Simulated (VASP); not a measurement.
Wanted: the native input for a VASP 6.6.1 run.

```
Task                   : relaxation of cell and atoms
Functional             : PBE
Potentials or basis    : VASP PAW PBE potentials, release 64 (Zn, S)
Cutoff                 : 600 eV
k mesh                 : 6 × 6 × 4
Occupations            : gaussian, width 0.1 eV
Spin                   : no spin polarisation
Dipole correction      : no
Further INCAR settings : ALGO = Normal; EDIFF = 1e-06; IBRION = 2; EDIFFG = -0.01; NSW = 100; ISIF = 3
```

The structure of ZnS7 lies in POSCAR:

```
ZnS7
1.0
    4.7815237432      0.0000000000      0.0000000000
    0.0000000000      4.7815237432      0.0000000000
    0.0000000000      0.0000000000      8.5568790776
Zn S
1 7
Direct
    0.0000000000      0.0000000000      0.4601501287
    0.5000000000      0.0000000000      0.5057511805
    0.0000000000      0.5000000000      0.5057511805
    0.2758235808      0.2758235808      0.0405118545
    0.7241764192      0.7241764192      0.0405118545
    0.7241764192      0.2758235808      0.0405118545
    0.2758235808      0.7241764192      0.0405118545
    0.5000000000      0.5000000000      0.5708380125
```

The cell was generated, and may not be a known phase.

The input as run:

INCAR

```
SYSTEM = ZnS7
  PREC = Accurate
  ENCUT = 600
  EDIFF = 1E-6
  ISMEAR = 0
  SIGMA = 0.1
  LREAL = .False.
  LASPH = .True.
  NELM = 80
  ALGO = Normal
  ISIF = 3
  LWAVE = .False.
  LCHARG = .False.
  GGA = PE
  IBRION = 2
  NSW = 100
  EDIFFG = -0.01
```

KPOINTS

```
regular mesh
0
Gamma
  6 6 4
  0 0 0
```

Potentials or basis: VASP PAW PBE potentials, release 64 (Zn, S).

Run with:

```bash
$ cat potpaw_PBE.64/Zn/POTCAR potpaw_PBE.64/S/POTCAR > POTCAR
$ mpirun -np 1 vasp_std > vasp.out
```

It gave:

The relaxed volume is 24.57 Å³/atom and the relaxed cell is a = 4.800 Å, b = 4.800 Å, c = 8.533 Å, α = 90.00°, β = 90.00°, γ = 90.00°. The space group after relaxing (to 0.1 Å) is P4mm (No. 99), the energy gained by relaxing is 0.2 meV/atom and the ionic steps are 11. The pressure after relaxing is 0.0 GPa and the largest force after relaxing is 0.009 eV/Å. The band gap on the k mesh is zero (bands 27 and 28 overlap by 1.01 eV).

Wall time 31 min on 1 thread of Intel(R) Xeon(R) Platinum 8259CL CPU @ 2.50GHz (Skylake/Cascade Lake), on a shared host, peak memory 0.45 GiB.
